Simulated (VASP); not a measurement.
# NaI in VASP: further runs

NaI is run at these levels: HSE06; tasks: single point.

Everything below comes from runs of VASP 6.6.1. Logs are shortened: lines on timing, memory, paths and dates and some standing lists are left out, and cuts for length are marked.

## 1. The cell of the first run

Symmetry: Fm-3m, No. 225, cubic system. Conventional cell: a = 6.459 Å, b = 6.459 Å, c = 6.459 Å, α = 90.00°, β = 90.00°, γ = 90.00°. Within 4.2 Å of Na (site symmetry m-3m) lie 6 I at 3.23 Å. Within 4.2 Å of I (site symmetry m-3m) lie 6 Na at 3.23 Å.

## 2. Single point, HSE06

POSCAR reads:

```
NaI
1.0
    0.0000000000      3.2297205115      3.2297205115
    3.2297205115      0.0000000000      3.2297205115
    3.2297205115      3.2297205115      0.0000000000
Na I
1 1
Direct
    0.0000000000      0.0000000000      0.0000000000
    0.5000000000      0.5000000000      0.5000000000
```

INCAR.step1 reads:

```
ALGO     = Normal         # electronic algorithm
EDIFF    = 1E-5           # SCF threshold, eV
ENCUT    = 520            # plane-wave cutoff, eV
GGA      = PE             # functional
ISIF     = 2              # what is computed and relaxed
ISMEAR   = 0              # smearing method
KPAR     = 2            
LASPH    = T              # aspherical terms in the spheres
LCHARG   = F              # write CHGCAR
LREAL    = F              # projectors in reciprocal space
LWAVE    = T              # write WAVECAR
NBANDS   = 14             # bands
NELM     = 60             # most SCF steps
PREC     = Accurate       # precision mode
SIGMA    = 0.01           # smearing width, eV
```

INCAR.step2 reads:

```
ALGO     = Normal         # electronic algorithm
EDIFF    = 1E-6           # SCF threshold, eV
ENCUT    = 520            # plane-wave cutoff, eV
GGA      = PE             # functional
HFSCREEN = 0.2079         # screening, 1/A
ISIF     = 2              # what is computed and relaxed
ISMEAR   = 0              # smearing method
ISTART   = 1            
KPAR     = 2            
LASPH    = T              # aspherical terms in the spheres
LCHARG   = F              # write CHGCAR
LHFCALC  = T              # exact exchange
LREAL    = F              # projectors in reciprocal space
LWAVE    = F              # write WAVECAR
NBANDS   = 14             # bands
NELM     = 60             # most SCF steps
PREC     = Accurate       # precision mode
PRECFOCK = Normal       
SIGMA    = 0.01           # smearing width, eV
```

KPOINTS reads:

```
k-points
0
Gamma
  6 6 6
```

Potentials or basis: VASP PAW PBE potentials, release 64 (Na_pv, I).

Command:

```console
$ cat potpaw_PBE.64/Na_pv/POTCAR potpaw_PBE.64/I/POTCAR > POTCAR
$ cp INCAR.step1 INCAR
$ mpirun -np 2 vasp_std > vasp.out
$ cp INCAR.step2 INCAR
$ mpirun -np 2 vasp_std > vasp.out
```

OUTCAR:

```text
EDIFF = 1E-6
   ENCUT = 520
   GGA = PE
   HFSCREEN = 0.2079
   ISIF = 2
   ISMEAR = 0
   ISTART = 1
   LASPH = T
   LHFCALC = T
   LREAL = F
   NELM = 60
   PREC = Accurate
   PRECFOCK = Normal

 ion  position               nearest neighbor table
   1  0.000  0.000  0.000-
   2  0.500  0.500  0.500-

  LATTYP: Found a face centered cubic cell.
 ALAT       =     6.4594410230

  Lattice vectors:

 A1 = (   0.0000000000,   3.2297205115,   3.2297205115)
 A2 = (   3.2297205115,   0.0000000000,   3.2297205115)
 A3 = (   3.2297205115,   3.2297205115,   0.0000000000)

Analysis of symmetry for initial positions (statically):
=====================================================================
 Subroutine PRICEL returns:
 Original cell was already a primitive cell.

 Routine SETGRP: Setting up the symmetry group for a
 face centered cubic supercell.

 Subroutine GETGRP returns: Found 48 space group operations
 (whereof 48 operations were pure point group operations)
 out of a pool of 48 trial point group operations.

The static configuration has the point symmetry O_h .

Analysis of symmetry for dynamics (positions and initial velocities):
=====================================================================
 Subroutine PRICEL returns:
 Original cell was already a primitive cell.

 Routine SETGRP: Setting up the symmetry group for a
 face centered cubic supercell.

 Subroutine GETGRP returns: Found 48 space group operations
 (whereof 48 operations were pure point group operations)
 out of a pool of 48 trial point group operations.

The dynamic configuration has the point symmetry O_h .

 Subroutine INISYM returns: Found 48 space group operations
 (whereof 48 operations are pure point group operations),
 and found     1 'primitive' translations

----------------------------------------------------------------------------------------

                                     Primitive cell

  volume of cell :      67.3790

  direct lattice vectors                    reciprocal lattice vectors
     0.000000000  3.229720512  3.229720512    -0.154812157  0.154812157  0.154812157
     3.229720512  0.000000000  3.229720512     0.154812157 -0.154812157  0.154812157
     3.229720512  3.229720512  0.000000000     0.154812157  0.154812157 -0.154812157

  length of vectors
     4.567514550  4.567514550  4.567514550     0.268142522  0.268142522  0.268142522

  position of ions in fractional coordinates (direct lattice)
     0.000000000  0.000000000  0.000000000
     0.500000000  0.500000000  0.500000000

  ion indices of the primitive-cell ions
   primitive index   ion index
                 1           1
                 2           2

----------------------------------------------------------------------------------------

 KPOINTS: k-points

Automatic generation of k-mesh.
 Grid dimensions read from file:
 generate k-points for:    6    6    6

 Generating k-lattice:

  Cartesian coordinates                     Fractional coordinates (reciprocal lattice)
    -0.025802026  0.025802026  0.025802026     0.166666667  0.000000000  0.000000000
     0.025802026 -0.025802026  0.025802026     0.000000000  0.166666667  0.000000000
     0.025802026  0.025802026 -0.025802026     0.000000000  0.000000000  0.166666667

  Length of vectors
     0.044690420  0.044690420  0.044690420

  Shift w.r.t. Gamma in fractional coordinates (k-lattice)
     0.000000000  0.000000000  0.000000000

 Subroutine IBZKPT returns following result:
 ===========================================

 Found     16 irreducible k-points:

 Following reciprocal coordinates:
            Coordinates               Weight
  0.000000  0.000000  0.000000      1.000000
  0.166667  0.000000  0.000000      8.000000
  0.333333  0.000000  0.000000      8.000000
  0.500000  0.000000  0.000000      4.000000
  0.166667  0.166667  0.000000      6.000000
  0.333333  0.166667  0.000000     24.000000
[... 8 lines left out ...]
 -0.333333  0.333333  0.166667     24.000000
 -0.333333  0.500000  0.166667     12.000000
   k-points           NKPTS =     16   k-points in BZ     NKDIM =    216   number of bands    NBANDS=     14
   number of dos      NEDOS =    301   number of ions     NIONS =      2
   total plane-waves  NPLWV =  46656
   dimension x,y,z NGX =    36 NGY =   36 NGZ =   36
   dimension x,y,z NGXF=    72 NGYF=   72 NGZF=   72
   ions per type =               1   1
   NGX,Y,Z   is equivalent  to a cutoff of  13.10, 13.10, 13.10 a.u.
   NGXF,Y,Z  is equivalent  to a cutoff of  26.21, 26.21, 26.21 a.u.
 SYSTEM =  unknown system
   PREC   = accura    normal or accurate (medium, high low for compatibility)
   ISTART =      1    job   : 0-new  1-cont  2-samecut
   ICHARG =      0    charge: 1-file 2-atom 10-const
   ISPIN  =      1    spin polarized calculation?
   LNONCOLLINEAR =      F non collinear calculations
   LSORBIT =      F    spin-orbit coupling
   LASPH  =      T    aspherical Exc in radial PAW
   ENCUT  =  520.0 eV  38.22 Ry    6.18 a.u.   8.49  8.49  8.49*2*pi/ulx,y,z
   NELM   =     60;   NELMIN=  2; NELMDL=  0     # of ELM steps
   EDIFF  = 0.1E-05   stopping-criterion for ELM
   LREAL  =      F    real-space projection
   EDIFFG = 0.1E-04   stopping-criterion for IOM
   NSW    =      0    number of steps for IOM
   IBRION =     -1    ionic relax: 0-MD 1-quasi-New 2-CG
   NFREE  =      0    steps in history (QN), initial steepest desc. (CG)
   ISIF   =      2    stress and relaxation
   ISYM   =      3    0-nonsym 1-usesym 2-fastsym
   POTIM  = 0.5000    time-step for ionic-motion
   TEBEG  =    0.0;   TEEND  =   0.0 temperature during run
   PSTRESS=    0.0 pullay stress
   NELECT =      14.0000    total number of electrons
   NUPDOWN=      -1.0000    fix difference up-down
   EMIN   =  10.00;   EMAX   =-10.00  energy-range for DOS
   EFERMI =   0.00;   METHOD = LEGACY
   ISMEAR =     0;   SIGMA  =   0.01  broadening in eV -4-tet -1-fermi 0-gaus
   EFERMI_NEDOS =   21; number of points for ismear=-14 and -15
   IALGO  =     38    algorithm
   IMIX   =      1    mixing-type and parameters
     AMIX     =   0.40;   BMIX     =  1.00
     AMIX_MAG =   1.60;   BMIX_MAG =  1.00
  volume/ion in A,a.u.               =      33.69       227.35
  Fermi-wavevector in a.u.,A,eV,Ry     =   0.969637  1.832348 12.792145  0.940196
  Thomas-Fermi vector in A             =   2.099706
   LORBIT       =      0    0 simple, 1 ext, 2 COOP (PROOUT), +10 PAW based schemes
   GGA     = PE    functional components
   LHFCALC =     T    Hartree Fock is set to
   PRECFOCK=normal    Normal, Fast or Accurate (Low or Medium for compatibility)
   ENCUT4O =  -1.0   cutoff for four orbital integrals eV
   NKREDX  =     1    reduce k-point grid by
   NKREDY  =     1    reduce k-point grid by
   NKREDZ  =     1    reduce k-point grid by
   AEXX    =    0.2500 exact exchange contribution
   HFSCREEN=    0.2079 screening length (either q_TF or 0.3 A-1)
   HFSCREENC=   0.2079 screening length for correlation (either q_TF or 0.3 A-1)
   ENCUTFOCK=  -1.0 apply spherical cutoff to Coloumb kernel
   IVDW    =     0    specifies the selected vdW correction
   LEPSILON=     F    determine dielectric tensor
   LRPA    =     F    only Hartree local field effects (RPA)
 non-spin polarized calculation
 Gauss-broadening in eV      SIGMA  =   0.01
  energy-cutoff  :      520.00
  volume of cell :       67.38
 maximum number of plane-waves:      1837
 NGX is ok and might be reduce to    36

 number of electron      13.9999994 magnetization

 Free energy of the ion-electron system (eV)
  ---------------------------------------------------
  ext. energy  EPLUGINS =         0.00000000
  ---------------------------------------------------
  free energy    TOTEN  =        -6.25987990 eV

  energy without entropy =       -6.25987990  energy(sigma->0) =       -6.25987990

 E-fermi :   0.2099     XC(G=0):  -6.4797

 val. band max:        0.1368007238   @ k =   0.0000   0.0000   0.0000
 cond. band min:       4.8054582880   @ k =   0.0000   0.0000   0.0000
 fundamental gap:      4.6686575642
 Fermi energy:         0.2098992684

 k-point     1 :       0.0000    0.0000    0.0000
  band No.  band energies     occupation
      1     -24.6460      2.00000
      2     -24.6460      2.00000
      3     -24.6460      2.00000
      4     -11.8439      2.00000
      5       0.1368      2.00000
      6       0.1368      2.00000
      7       0.1368      2.00000
      8       4.8055      0.00000
      9       9.1475      0.00000
     10       9.1475      0.00000
     11       9.1475      0.00000
     12      11.0985      0.00000
     13      11.0985      0.00000
     14      11.6734      0.00000

 k-point     2 :       0.1667    0.0000    0.0000
  band No.  band energies     occupation
      1     -24.6473      2.00000
      2     -24.6460      2.00000
      3     -24.6460      2.00000
      4     -11.7589      2.00000
      5      -0.6256      2.00000
      6       0.0551      2.00000
      7       0.0551      2.00000
      8       5.6271      0.00000
      9       8.6449      0.00000
     10       9.3577      0.00000
     11       9.3577      0.00000
     12      10.5695      0.00000
     13      10.5695      0.00000
     14      12.2177      0.00000

 k-point     3 :       0.3333    0.0000    0.0000
  band No.  band energies     occupation
      1     -24.6499      2.00000
      2     -24.6461      2.00000
      3     -24.6461      2.00000
      4     -11.5782      2.00000
      5      -1.7494      2.00000
      6      -0.0984      2.00000
      7      -0.0984      2.00000
      8       6.2439      0.00000
      9       8.9449      0.00000
     10       8.9449      0.00000
     11       9.3320      0.00000
     12      11.5211      0.00000
     13      11.6440      0.00000
     14      11.6440      0.00000
[... 188 lines left out ...]
 k-point    15 :      -0.3333    0.3333    0.1667
  band No.  band energies     occupation
      1     -24.6497      2.00000
      2     -24.6482      2.00000
      3     -24.6470      2.00000
      4     -11.4067      2.00000
      5      -1.7157      2.00000
      6      -1.1293      2.00000
      7      -0.5578      2.00000
      8       7.2567      0.00000
      9       7.8284      0.00000
     10       9.1166      0.00000
     11       9.8119      0.00000
     12      11.8125      0.00000
     13      13.2450      0.00000
     14      14.4395      0.00000

 k-point    16 :      -0.3333    0.5000    0.1667
  band No.  band energies     occupation
      1     -24.6495      2.00000
      2     -24.6483      2.00000
      3     -24.6477      2.00000
      4     -11.3832      2.00000
      5      -1.6763      2.00000
      6      -1.0603      2.00000
      7      -0.8114      2.00000
      8       6.5698      0.00000
      9       7.6331      0.00000
     10       9.8429      0.00000
     11       9.9648      0.00000
     12      13.0965      0.00000
     13      13.9389      0.00000
     14      14.1546      0.00000

------------------------ aborting loop because EDIFF is reached ----------------------------------------

  FORCE on cell =-STRESS in cart. coord.  units (eV):
  Direction    XX          YY          ZZ          XY          YZ          ZX
  --------------------------------------------------------------------------------------
  -------------------------------------------------------------------------------------
  Total        0.0938191      0.0938191      0.0938191     -0.0000000      0.0000000     -0.0000000
  in kB        2.2308853      2.2308853      2.2308853     -0.0000000      0.0000000     -0.0000000
  external PRESSURE =       2.2308853 kB  Pullay stress =       0.0000000 kB

 VOLUME and BASIS-vectors are now :
 -----------------------------------------------------------------------------
  energy-cutoff  :      520.00
  volume of cell :       67.38
      direct lattice vectors                 reciprocal lattice vectors
     0.000000000  3.229720512  3.229720512    -0.154812157  0.154812157  0.154812157
     3.229720512  0.000000000  3.229720512     0.154812157 -0.154812157  0.154812157
     3.229720512  3.229720512  0.000000000     0.154812157  0.154812157 -0.154812157

 POSITION                                       TOTAL-FORCE (eV/Angst)
 -----------------------------------------------------------------------------------
      0.00000      0.00000      0.00000        -0.000000     -0.000000      0.000000
      3.22972      3.22972      3.22972         0.000000      0.000000     -0.000000
 -----------------------------------------------------------------------------------
    total drift:                               -0.000000     -0.000000     -0.000000

  FREE ENERGIE OF THE ION-ELECTRON SYSTEM (eV)
  ---------------------------------------------------
  free  energy   TOTEN  =        -6.2598799014 eV

  energy  without entropy=       -6.2598799014  energy(sigma->0) =       -6.25987990
```

It took 13 min on 2 MPI ranks of AMD EPYC 9R45 (Zen 5), shared host; peak memory 0.3 GiB.

Results:

```yaml
Free_energy: -6.2599 eV
Pressure: 0.2 GPa
Band_gap_on_the_k_mesh: 4.67 eV
```

Caveat: the PAW data sets were made with another functional, which shifts forces and pressure a little; spin-orbit coupling is left out, which moves the levels of the heavy elements.

## 3. Single point, HSE06 (strain +2.0%)

POSCAR reads:

```
NaI
1.0
    0.0000000000      3.2943149217      3.2943149217
    3.2943149217      0.0000000000      3.2943149217
    3.2943149217      3.2943149217      0.0000000000
Na I
1 1
Direct
    0.0000000000      0.0000000000      0.0000000000
    0.5000000000      0.5000000000      0.5000000000
```

INCAR.step1 reads:

```
SYSTEM = NaI
PREC = Accurate ; ENCUT = 520
EDIFF = 1E-5 ; ISMEAR = 0
SIGMA = 0.01 ; LREAL = .False.
LASPH = .True. ; NELM = 100
ALGO = Normal ; ISIF = 2
LWAVE = .True. ; LCHARG = .False.
GGA = PE ; NBANDS = 14
KPAR = 2
```

INCAR.step2 reads:

```
SYSTEM = NaI
PREC = Accurate ; ENCUT = 520
EDIFF = 1E-7 ; ISMEAR = 0
SIGMA = 0.01 ; LREAL = .False.
LASPH = .True. ; NELM = 100
ALGO = Normal ; ISIF = 2
LWAVE = .False. ; LCHARG = .False.
GGA = PE ; LHFCALC = .True.
HFSCREEN = 0.2079 ; PRECFOCK = Normal
ISTART = 1 ; NBANDS = 14
KPAR = 2
```

KPOINTS reads:

```
Automatic mesh
0
Gamma
  6 6 6
  0 0 0
```

Potentials or basis: VASP PAW PBE potentials, release 64 (Na_pv, I).

Command:

```console
$ cat potpaw_PBE.64/Na_pv/POTCAR potpaw_PBE.64/I/POTCAR > POTCAR
$ cp INCAR.step1 INCAR
$ mpirun -np 2 vasp_std > vasp.out
$ cp INCAR.step2 INCAR
$ mpirun -np 2 vasp_std > vasp.out
```

Wall time 20 min (2 MPI ranks of AMD EPYC 9R45 (Zen 5), shared host); peak memory 0.3 GiB.

It converged, with:

- Free energy: -6.2540 eV
- Pressure: -0.6 GPa
- Band gap on the k mesh: 4.51 eV

Levels at points of the mesh, in eV from the valence-band top:
```tsv
k point	band 4	band 5	band 6	band 7	band 8	band 9	band 10	band 11
(0.00, 0.00, 0.00)	-11.82	0.00	0.00	0.00	4.51	9.00	9.00	9.00
(0.50, 0.00, 0.00)	-11.52	-2.13	-0.27	-0.27	6.04	8.48	8.48	9.62
(0.50, 0.50, 0.00)	-11.44	-1.87	-0.73	-0.73	5.48	6.59	10.73	12.27
```

Caveat: the cell differs from its parent crystal (strain +2.0%); the PAW data sets were made with another functional, which shifts forces and pressure a little; spin-orbit coupling is left out, which moves the levels of the heavy elements.

## 4. Single point, HSE06 (epitaxial xy strain -2.0%)

POSCAR reads:

```
NaI
1.0
    0.0000000000      3.1651261013      3.2620177166
    3.1651261013      0.0000000000      3.2620177166
    3.1651261013      3.1651261013      0.0000000000
Na I
1 1
Direct
    0.0000000000      0.0000000000      0.0000000000
    0.5000000000      0.5000000000      0.5000000000
```

INCAR.step1 reads:

```
PREC = Accurate ; ENCUT = 520
EDIFF = 1E-5 ; ISMEAR = 0
SIGMA = 0.01 ; LREAL = False
LASPH = True ; NELM = 100
ALGO = Normal ; ISIF = 2
LWAVE = True ; NBANDS = 14
GGA = PE ; KPAR = 2
```

INCAR.step2 reads:

```
PREC = Accurate ; ENCUT = 520
EDIFF = 1E-6 ; ISMEAR = 0
SIGMA = 0.01 ; LREAL = False
LASPH = True ; NELM = 100
ALGO = Normal ; ISIF = 2
LWAVE = False ; LCHARG = True
GGA = PE ; LHFCALC = True
HFSCREEN = 0.2079 ; PRECFOCK = Normal
LVHAR = True ; NBANDS = 14
ISTART = 1 ; KPAR = 2
```

KPOINTS reads:

```
regular mesh
0
Gamma
  6 6 6
```

Command:

```console
$ cat potpaw_PBE.64/Na_pv/POTCAR potpaw_PBE.64/I/POTCAR > POTCAR
$ cp INCAR.step1 INCAR
$ mpirun -np 2 vasp_std > vasp.out
$ cp INCAR.step2 INCAR
$ mpirun -np 2 vasp_std > vasp.out
```

Wall time 24 min (2 MPI ranks of AMD EPYC 9R45 (Zen 5), shared host); peak memory 0.32 GiB.

Results (log left out):

- Free energy: -6.2499 eV
- Pressure: 0.8 GPa
- Band gap on the k mesh: 4.74 eV

Stress tensor (GPa, compression positive):
```
1.11 0.00 0.00
0.00 1.11 0.00
0.00 0.00 0.24
```

Levels at points of the mesh, in eV from the valence-band top:
```
           k point  band 4  band 5  band 6  band 7  band 8  band 9  band 10  band 11
(0.00, 0.00, 0.00)  -12.09   -0.03   -0.03    0.00    4.74    8.86     9.06     9.06
(0.50, 0.00, 0.00)  -11.70   -2.50   -0.38   -0.32    6.05    8.43     8.68    10.30
(0.50, 0.50, 0.00)  -11.62   -2.21   -0.82   -0.82    5.57    6.47    11.17    12.92
(0.50, 0.00, 0.50)  -11.58   -2.20   -0.97   -0.84    5.52    6.39    11.38    12.52
```

Caveat: the cell differs from its parent crystal (epitaxial xy strain -2.0%); the PAW data sets were made with another functional, which shifts forces and pressure a little; spin-orbit coupling is left out, which moves the levels of the heavy elements.

## 5. The runs side by side

| cell | gap on the mesh (eV) | pressure (GPa) |
| --- | --- | --- |
| a = 4.568 Å, angles 60.0°, 2 atoms | 4.67 | 0.2 |
| a = 4.659 Å, angles 60.0°, 2 atoms | 4.51 | -0.6 |
| a = 4.545, b = 4.545, c = 4.476 Å, angles 60.5, 60.5, 59.0°, 2 atoms | 4.74 | 0.8 |

Alike in all rows: task single point; level HSE06; potentials or basis VASP PAW PBE potentials, release 64 (Na_pv, I); no spin polarisation; k mesh 6 × 6 × 6; cutoff (eV) 520; smearing gaussian 0.01 eV.

Caveats: the PAW data sets were made with another functional, which shifts forces and pressure a little; spin-orbit coupling is left out, which moves the levels of the heavy elements.

Absolute energies hang on the potentials; compare differences alone.
